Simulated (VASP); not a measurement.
# CaTaO6 (R-3) in VASP: single point with PBE

Aim: the single point of CaTaO6 with PBE.

Everything below comes from runs of VASP 6.6.1. Logs are shortened: lines on timing, memory, paths and dates and some standing lists are left out, and cuts for length are marked.

## (1) The cell of the first run

The structure is trigonal, space group R-3 (No. 148). The conventional cell has a = 5.775 Å, b = 5.775 Å, c = 10.653 Å, α = 90.00°, β = 90.00°, γ = 120.00°. Within 3.4 Å of Ca (site symmetry -3) lie 18 O at 2.55 to 3.40 Å. Ta (site symmetry -3) has 6 O at 2.00 Å within 2.6 Å. O (site symmetry 1) has 1 O at 1.64 Å and 1 Ta at 2.00 Å within 2.2 Å.

## (2) Single point, PBE

Contents of INCAR:

```
  ALGO = Normal
  EDIFF = 1E-6
  ENCUT = 600
  GGA = PE
  GGA_COMPAT = F
  ISIF = 2
  ISMEAR = 0
  LASPH = T
  LCHARG = T
  LELF = T
  LREAL = F
  LVHAR = T
  LWAVE = F
  NBANDS = 38
  NELM = 120
  PREC = Accurate
  SIGMA = 0.2
```

Contents of KPOINTS:

```
k-points
0
Gamma
  4 4 4
```

Contents of POSCAR:

```
CaTaO6
1.0
    2.8873668002      1.6670220008      3.5509802640
   -2.8873668002      1.6670220008      3.5509802640
    0.0000000000     -3.3340439972      3.5509802661
Ca Ta O
1 1 6
Direct
    0.0000000000      0.0000000000      0.0000000000
    0.5000000000      0.5000000000      0.5000000000
    0.3642336599      0.5156256862      0.9259653477
    0.9259653477      0.3642336599      0.5156256862
    0.4843743138      0.0740346523      0.6357663401
    0.5156256862      0.9259653477      0.3642336599
    0.0740346523      0.6357663401      0.4843743138
    0.6357663401      0.4843743138      0.0740346523
```

Potentials or basis: VASP PAW PBE potentials, release 64 (Ca_sv, Ta_pv, O).

On the command line:

```console
$ cat potpaw_PBE.64/Ca_sv/POTCAR potpaw_PBE.64/Ta_pv/POTCAR potpaw_PBE.64/O/POTCAR > POTCAR
$ mpirun -np 1 vasp_std > vasp.out
```

OUTCAR:

```text
EDIFF = 1E-6
   ENCUT = 600
   GGA = PE
   ISIF = 2
   ISMEAR = 0
   LASPH = T
   LREAL = F
   NELM = 120
   PREC = Accurate

 ion  position               nearest neighbor table
   1  0.000  0.000  0.000-   5 2.55   6 2.55   4 2.55   7 2.55   3 2.55   8 2.55
   2  0.500  0.500  0.500-   5 2.00   6 2.00   3 2.00   8 2.00   7 2.00   4 2.00
   3  0.364  0.516  0.926-   8 1.64   2 2.00   1 2.55
   4  0.926  0.364  0.516-   7 1.64   2 2.00   1 2.55
   5  0.484  0.074  0.636-   6 1.64   2 2.00   1 2.55
   6  0.516  0.926  0.364-   5 1.64   2 2.00   1 2.55
   7  0.074  0.636  0.484-   4 1.64   2 2.00   1 2.55
   8  0.636  0.484  0.074-   3 1.64   2 2.00   1 2.55

  LATTYP: Found a trigonal (rhomboedric) cell.
 ALAT       =     4.8708633963
 COS(alpha) =     0.2972157616

  Lattice vectors:

 A1 = (   2.8873668002,   1.6670220008,   3.5509802640)
 A2 = (  -2.8873668002,   1.6670220008,   3.5509802640)
 A3 = (   0.0000000000,  -3.3340439972,   3.5509802661)

Analysis of symmetry for initial positions (statically):
=====================================================================
 Subroutine PRICEL returns:
 Original cell was already a primitive cell.

 Routine SETGRP: Setting up the symmetry group for a
 trigonal (rhombohedral) supercell.

 Subroutine GETGRP returns: Found  6 space group operations
 (whereof  6 operations were pure point group operations)
 out of a pool of 12 trial point group operations.

The static configuration has the point symmetry S_6 .

Analysis of symmetry for dynamics (positions and initial velocities):
=====================================================================
 Subroutine PRICEL returns:
 Original cell was already a primitive cell.

 Routine SETGRP: Setting up the symmetry group for a
 trigonal (rhombohedral) supercell.

 Subroutine GETGRP returns: Found  6 space group operations
 (whereof  6 operations were pure point group operations)
 out of a pool of 12 trial point group operations.

The dynamic configuration has the point symmetry S_6 .

 Subroutine INISYM returns: Found  6 space group operations
 (whereof  6 operations are pure point group operations),
 and found     1 'primitive' translations

----------------------------------------------------------------------------------------

                                     Primitive cell
[... 95 lines left out ...]
   NSW    =      0    number of steps for IOM
   IBRION =     -1    ionic relax: 0-MD 1-quasi-New 2-CG
   NFREE  =      0    steps in history (QN), initial steepest desc. (CG)
   ISIF   =      2    stress and relaxation
   ISYM   =      2    0-nonsym 1-usesym 2-fastsym
   POTIM  = 0.5000    time-step for ionic-motion
   TEBEG  =    0.0;   TEEND  =   0.0 temperature during run
   PSTRESS=    0.0 pullay stress
   NELECT =      57.0000    total number of electrons
   NUPDOWN=      -1.0000    fix difference up-down
   EMIN   =  10.00;   EMAX   =-10.00  energy-range for DOS
   EFERMI =   0.00;   METHOD = LEGACY
   ISMEAR =     0;   SIGMA  =   0.20  broadening in eV -4-tet -1-fermi 0-gaus
   EFERMI_NEDOS =   21; number of points for ismear=-14 and -15
   IALGO  =     38    algorithm
   IMIX   =      4    mixing-type and parameters
     AMIX     =   0.40;   BMIX     =  1.00
     AMIX_MAG =   1.60;   BMIX_MAG =  1.00
  volume/ion in A,a.u.               =      12.82        86.51
  Fermi-wavevector in a.u.,A,eV,Ry     =   1.346022  2.543613 24.650701  1.811775
  Thomas-Fermi vector in A             =   2.473888
   LORBIT       =      0    0 simple, 1 ext, 2 COOP (PROOUT), +10 PAW based schemes
   GGA     = PE    functional components
   LHFCALC =     F    Hartree Fock is set to
   AEXX    =    0.0000 exact exchange contribution
   IVDW    =     0    specifies the selected vdW correction
   LEPSILON=     F    determine dielectric tensor
   LRPA    =     F    only Hartree local field effects (RPA)
 non-spin polarized calculation
 Gauss-broadening in eV      SIGMA  =   0.20
  energy-cutoff  :      600.00
  volume of cell :      102.55
 maximum number of plane-waves:      3470
 NGX is ok and might be reduce to    40

 number of electron      56.9999984 magnetization

 Free energy of the ion-electron system (eV)
  ---------------------------------------------------
  ext. energy  EPLUGINS =         0.00000000
  ---------------------------------------------------
  free energy    TOTEN  =       -55.15283729 eV

  energy without entropy =      -55.09237602  energy(sigma->0) =      -55.12260666

 E-fermi :   3.2863     XC(G=0): -10.1267

 val. band max:        3.2750022496   @ k =   0.5000   0.5000   0.5000
 cond. band min:       3.3082984289   @ k =   0.5000   0.0000  -0.2500
 fundamental gap:      0.0332961793
 Fermi energy:         3.2863250440

 k-point     1 :       0.0000    0.0000    0.0000
  band No.  band energies     occupation
      1     -37.8087      2.00000
      2     -32.4390      2.00000
      3     -32.4390      2.00000
      4     -32.3042      2.00000
      5     -18.8850      2.00000
      6     -18.7791      2.00000
[... 563 lines left out ...]
     37       7.5063      0.00000
     38       8.7122      0.00000

------------------------ aborting loop because EDIFF is reached ----------------------------------------

  FORCE on cell =-STRESS in cart. coord.  units (eV):
  Direction    XX          YY          ZZ          XY          YZ          ZX
  --------------------------------------------------------------------------------------
  -------------------------------------------------------------------------------------
  Total        0.1736452      0.1736452      0.2542864     -0.0000006      0.0000000     -0.0000000
  in kB        2.7128793      2.7128793      3.9727465     -0.0000095      0.0000000     -0.0000000
  external PRESSURE =       3.1328350 kB  Pullay stress =       0.0000000 kB

 VOLUME and BASIS-vectors are now :
 -----------------------------------------------------------------------------
  energy-cutoff  :      600.00
  volume of cell :      102.55
      direct lattice vectors                 reciprocal lattice vectors
     2.887366800  1.667022001  3.550980264     0.173168161  0.099978685  0.093870793
    -2.887366800  1.667022001  3.550980264    -0.173168161  0.099978685  0.093870793
     0.000000000 -3.334043997  3.550980266     0.000000000 -0.199957369  0.093870793

 POSITION                                       TOTAL-FORCE (eV/Angst)
 -----------------------------------------------------------------------------------
      0.00000      0.00000      0.00000         0.000000      0.000000     -0.000000
      0.00000      0.00000      5.32647        -0.000000     -0.000000     -0.000000
     -0.43712     -1.62046      6.41245        -0.039170     -0.002122      0.054426
      1.62193      0.43167      6.41245         0.021422     -0.032861      0.054426
      1.18480     -1.18879      4.24049        -0.017747     -0.034983     -0.054426
     -1.18480      1.18879      6.41245         0.017747      0.034983      0.054426
     -1.62193     -0.43167      4.24049        -0.021422      0.032861     -0.054426
      0.43712      1.62046      4.24049         0.039170      0.002122     -0.054426
 -----------------------------------------------------------------------------------
    total drift:                               -0.000000     -0.000000      0.000000

  FREE ENERGIE OF THE ION-ELECTRON SYSTEM (eV)
  ---------------------------------------------------
  free  energy   TOTEN  =       -55.1528372904 eV

  energy  without entropy=      -55.0923760245  energy(sigma->0) =      -55.12260666
```

OSZICAR:

```text
N       E                     dE             d eps       ncg     rms          rms(c)
DAV:   1     0.558469623719E+03    0.55847E+03   -0.33407E+04  1064   0.166E+03
DAV:   2    -0.172352166065E+02   -0.57570E+03   -0.55763E+03  1264   0.432E+02
DAV:   3    -0.604313445147E+02   -0.43196E+02   -0.42618E+02  1326   0.118E+02
DAV:   4    -0.617754249586E+02   -0.13441E+01   -0.13367E+01  1712   0.173E+01
DAV:   5    -0.617954545032E+02   -0.20030E-01   -0.20023E-01  1362   0.203E+00    0.327E+01
DAV:   6    -0.554252528184E+02    0.63702E+01   -0.28282E+01  1224   0.291E+01    0.135E+01
DAV:   7    -0.552160342591E+02    0.20922E+00   -0.18173E+00  1310   0.789E+00    0.865E+00
DAV:   8    -0.551547394705E+02    0.61295E-01   -0.42023E-01  1310   0.418E+00    0.758E-01
DAV:   9    -0.551508312892E+02    0.39082E-02   -0.41076E-02  1344   0.126E+00    0.330E-01
DAV:  10    -0.551524182220E+02   -0.15869E-02   -0.73990E-03  1594   0.495E-01    0.102E-01
DAV:  11    -0.551526958677E+02   -0.27765E-03   -0.91784E-04  1336   0.189E-01    0.422E-02
DAV:  12    -0.551528366140E+02   -0.14075E-03   -0.18665E-04  1284   0.815E-02    0.144E-02
DAV:  13    -0.551528372904E+02   -0.67640E-06   -0.96122E-06  1568   0.176E-02
   1 F= -.55152837E+02 E0= -.55122607E+02  d E =-.604613E-01
```

stdout:

```text
POSCAR found type information on POSCAR CaTaO
 POSCAR found :  3 types and       8 ions
 scaLAPACK will be used
 LDA part: xc-table for (Slater+PW92), standard interpolation
 POSCAR, INCAR and KPOINTS ok, starting setup
 FFT: planning ... GRIDC
 FFT: planning ... GRID_SOFT
 FFT: planning ... GRID
 WAVECAR not read
 entering main loop
```

Run time: 80 s. Hardware: 1 thread of Intel Xeon 8481C, shared host; peak memory 0.27 GiB.

What came out:

| Property | Result |
| --- | --- |
| Free energy | -55.1528 eV |
| Pressure | 0.3 GPa |
| Largest force | 0.067 eV/Å |
| Band gap on the k mesh | zero (an odd number of electrons rules out a gap without spin polarisation) |

Forces on the atoms (eV/Å):
```
Ca   0.000  0.000  0.000
Ta   0.000  0.000  0.000
O   -0.039 -0.002  0.054
O    0.021 -0.033  0.054
O   -0.018 -0.035 -0.054
O    0.018  0.035  0.054
O   -0.021  0.033 -0.054
O    0.039  0.002 -0.054
```

Levels at points of the mesh, in eV from the Fermi level:
| k point | band 25 | band 26 | band 27 | band 28 | band 29 | band 30 | band 31 | band 32 |
| --- | --- | --- | --- | --- | --- | --- | --- | --- |
| (0.00, 0.00, 0.00) | -3.54 | -2.86 | -2.86 | -2.67 | 1.12 | 1.12 | 1.64 | 2.10 |
| (0.50, 0.00, 0.00) | -3.21 | -2.63 | -2.56 | -2.07 | 0.29 | 0.66 | 1.31 | 2.64 |
| (0.50, 0.50, 0.00) | -2.52 | -2.18 | -2.07 | -1.92 | -0.44 | 0.29 | 0.97 | 2.54 |
| (0.50, 0.50, 0.50) | -2.42 | -2.13 | -1.89 | -1.89 | -0.57 | -0.01 | -0.01 | 3.34 |

Caveat: spin-orbit coupling is left out, which moves the levels of the heavy elements; an odd number of electrons without spin polarisation forces a metal; a magnetic or distorted state may lie lower.

The gap in the log of VASP goes by the Fermi energy; the results here count the filled bands.